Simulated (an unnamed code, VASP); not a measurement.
# Cd in VASP and in the unnamed code

File INCAR:

```
SYSTEM = Cd
  PREC = Accurate
  ENCUT = 520
  EDIFF = 1E-6
  ISMEAR = -1
  SIGMA = 0.1
  LREAL = .FALSE.
  LASPH = .TRUE.
  NELM = 80
  ALGO = Normal
  ISIF = 2
  LWAVE = .FALSE.
  LCHARG = .TRUE.
  GGA = RP
  LELF = .TRUE.
  LVHAR = .TRUE.
  NBANDS = 19
```

File KPOINTS:

```
regular mesh
0
G
  21 21 11
  0 0 0
```

Contents of POSCAR:

```
Cd
1.0
   -2.4688767242      2.1081861972      1.5271969915
    2.1081861972     -2.4688767242      1.5271969915
    3.8007626827      3.8007626827     -2.1878023524
Cd
2
Direct
    0.9625107206      0.0374892794      0.0000000000
    0.7874892794      0.2125107206      0.5000000000
```

Input for the unnamed code:

```yaml
crystal:
  lattice:
    - [-2.4688767242, 2.1081861972, 1.5271969915]
    - [2.1081861972, -2.4688767242, 1.5271969915]
    - [3.8007626827, 3.8007626827, -2.1878023524]
  atoms:
    - { symbol: Cd, position: [0.9625107206, 0.0374892794, 0.0] }
    - { symbol: Cd, position: [0.7874892794, 0.2125107206, 0.5] }
hamiltonian:
  xc: rpbe
  pseudopotentials:
    kind: paw
    paw:
      Cd: "pseudopotentials/Cd.paw"
basis:
  ecutwfc: 420
  fft_grid_basis: typed
kpoints:
  mp_grid: { grid: [21, 21, 11], shift: [0, 0, 0] }
magnetization:
  spin_polarized: false
scf:
  occupations: { method: fermi_dirac, width: 0.1 }
output:
  stress: true
  write_density: true
  write_potential: true
  elf: true
  volumetric_format: npy
```

Alike in both runs: task single point; functional RPBE; k mesh 21 × 21 × 11; occupations fermi-dirac, width 0.1 eV; no spin polarisation.

|  | VASP | unnamed code |
| --- | --- | --- |
| version | VASP 6.6.1 | unnamed code |
| potentials or method | VASP PAW PBE potentials, release 64 (Cd) | plane waves (420 eV) with PAW, scalar-relativistic |
| plane-wave cutoff (eV) | 520 | 420 |
| valence electrons in the cell | 24 | 40 |

The unnamed code gave:

| Item | Value |
| --- | --- |
| pressure (GPa) | -0.1 |
| traceless stress, the component that is largest in VASP (GPa) | 0.28 |

Problem. Which values does VASP return?

Solution. Pressure (GPa): 0.1; traceless stress, the component that is largest in VASP (GPa): 0.32.

VASP's potentials were made for PBE, not for RPBE. VASP's potentials hold 24 valence electrons a cell and the unnamed code's 40, so a difference there can come from the potentials and not from the codes.
